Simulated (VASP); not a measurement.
Here is a VASP 6.6.1 calculation.

The input INCAR:

```
ALGO     = Normal         # electronic algorithm
EDIFF    = 1E-6           # SCF threshold, eV
ENCUT    = 520            # plane-wave cutoff, eV
GGA      = PS             # functional
ISIF     = 2              # what is computed and relaxed
ISMEAR   = -1             # smearing method
LASPH    = True           # aspherical terms in the spheres
LCHARG   = True           # write CHGCAR
LELF     = True           # ELF
LREAL    = False          # projectors in reciprocal space
LVHAR    = True         
LWAVE    = False          # write WAVECAR
NBANDS   = 35             # bands
NELM     = 80             # most SCF steps
PREC     = Accurate       # precision mode
SIGMA    = 0.05           # smearing width, eV
```

Contents of KPOINTS:

```
k-points
0
Gamma
  10 10 3
```

The input POSCAR:

```
WS2
1.0
    3.1800000000      0.0000000000      0.0000000000
   -1.5900000000      2.7539607840      0.0000000000
    0.0000000000      0.0000000000     12.5000000000
W S
2 4
Direct
    0.6704130000      0.3321320000      0.7485110000
    0.3515260000      0.6761130000      0.2481590000
    0.6505480000      0.3288460000      0.3705640000
    0.3323830000      0.6657620000      0.8697960000
    0.6835930000      0.3404960000      0.1221550000
    0.3527360000      0.6757840000      0.6264210000
```

Potentials or basis: VASP PAW PBE potentials, release 64 (W_sv, S).

Command:

```bash
$ cat potpaw_PBE.64/W_sv/POTCAR potpaw_PBE.64/S/POTCAR > POTCAR
$ mpirun -np 1 vasp_std > vasp.out
```

Q: Predict the pressure.

A: 0.4 GPa.

Q: Estimate the largest force.

A: 1.346 eV/Å.

Forces in eV/Å, atoms in the order of the input:
```
W    0.188  0.329 -0.154
W   -0.950 -0.461 -0.836
S    0.909  0.377  0.558
S    0.167 -0.013  0.823
S    0.040  0.081  0.285
S   -0.354 -0.314 -0.676
```

Caveat: the cell differs from its parent crystal (atoms moved at random); the stress differs along the axes, from -2 to 4 GPa; the PAW data sets were made with another functional, which shifts forces and pressure a little.

The PBEsol single point behind this (6 atoms in its input) took 11 min of wall time on one MPI rank of Intel Xeon 8259CL. The host was shared with other jobs.
